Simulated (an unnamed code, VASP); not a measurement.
Two plane-wave programs on AlGa3P4

INCAR

```
SYSTEM = AlGa3P4
  PREC = Accurate
  ENCUT = 600
  EDIFF = 1E-6
  ISMEAR = 0
  SIGMA = 0.02
  LREAL = .FALSE.
  LASPH = .TRUE.
  NELM = 60
  ALGO = Normal
  ISIF = 3
  LWAVE = .FALSE.
  LCHARG = .FALSE.
  GGA = PE
  IBRION = 2
  NSW = 100
  EDIFFG = -0.01
  KPAR = 2
```

File KPOINTS:

```
Automatic mesh
0
G
  8 8 8
  0 0 0
```

Contents of POSCAR:

```
AlGa3P4
1.0
   -2.7492350832      2.7492350832      5.4974458828
    2.7492350832     -2.7492350832      5.4974458828
    2.7492350832      2.7492350832     -5.4974458828
Al Ga P
1 3 4
Direct
    0.0000000000      0.0000000000      0.0000000000
    0.7500000000      0.2500000000      0.5000000000
    0.5000000000      0.5000000000      0.0000000000
    0.2500000000      0.7500000000      0.5000000000
    0.3744403268      0.3744403268      0.4993690876
    0.1249287609      0.6255596732      0.0000000000
    0.8750712391      0.8750712391      0.5006309124
    0.6255596732      0.1249287609      0.0000000000
```

Input for the unnamed code:

```yaml
crystal:
  lattice:
    - [-2.7492350832, 2.7492350832, 5.4974458828]
    - [2.7492350832, -2.7492350832, 5.4974458828]
    - [2.7492350832, 2.7492350832, -5.4974458828]
  atoms:
    - { symbol: Al, position: [0.0, 0.0, 0.0] }
    - { symbol: Ga, position: [0.75, 0.25, 0.5] }
    - { symbol: Ga, position: [0.5, 0.5, 0.0] }
    - { symbol: Ga, position: [0.25, 0.75, 0.5] }
    - { symbol: P, position: [0.3744403268, 0.3744403268, 0.4993690876] }
    - { symbol: P, position: [0.1249287609, 0.6255596732, 0.0] }
    - { symbol: P, position: [0.8750712391, 0.8750712391, 0.5006309124] }
    - { symbol: P, position: [0.6255596732, 0.1249287609, 0.0] }
basis:
  ecutwfc: 420
kpoints:
  mp_grid: { grid: [8, 8, 8] }
hamiltonian:
  xc: pbe
scf:
  occupations: { method: gaussian, width: 0.02 }
output:
  forces: true
  stress: true
  eigenvalues: true
  write_density: true
  write_potential: true
  elf: true
  volumetric_format: npy
relax:
  adjacent_minimum: "off"
  f_tol: 0.01
  max_steps: 80
  cell: { stress_tol: 0.05 }
```

Alike in both runs: task relaxation of cell and atoms; functional PBE; k mesh 8 × 8 × 8; occupations gaussian, width 0.02 eV; no spin polarisation.

|  | VASP | unnamed code |
| --- | --- | --- |
| version | VASP 6.6.1 | unnamed code |
| potentials or method | VASP PAW PBE potentials, release 64 (Al, Ga_d, P) | scalar-relativistic, plane waves, PAW |
| plane-wave cutoff (eV) | 600 | 420 |
| valence electrons in the cell | 62 | 62 |

|  | VASP | unnamed code | unnamed code less VASP |
| --- | --- | --- | --- |
| gap on the k mesh at the Fermi level, each at its own relaxed structure (eV) | 1.63 | 1.63 | +0.001 |
| relaxed volume (Å³/atom) | 20.87 | 20.88 | +0.008 |
| relaxed length of the cell vector where the two differ most in proportion (Å) | 6.744 | 6.745 | +0.0010 |

Time and hardware:

- unnamed code: 5.4 min of wall time on 1 thread of an Intel Xeon at 2.5 GHz (Skylake/Cascade Lake), started by `dft run input.yaml --threads 1 --pin off --max-ram 2560MiB --backend cpu --events-out ev --progress --plain --runs-dir out`.

Each run was timed once on a host shared with other jobs, which can slow it. The unnamed code's time covers its whole relaxation, of 4 steps. The unnamed code was a development build.
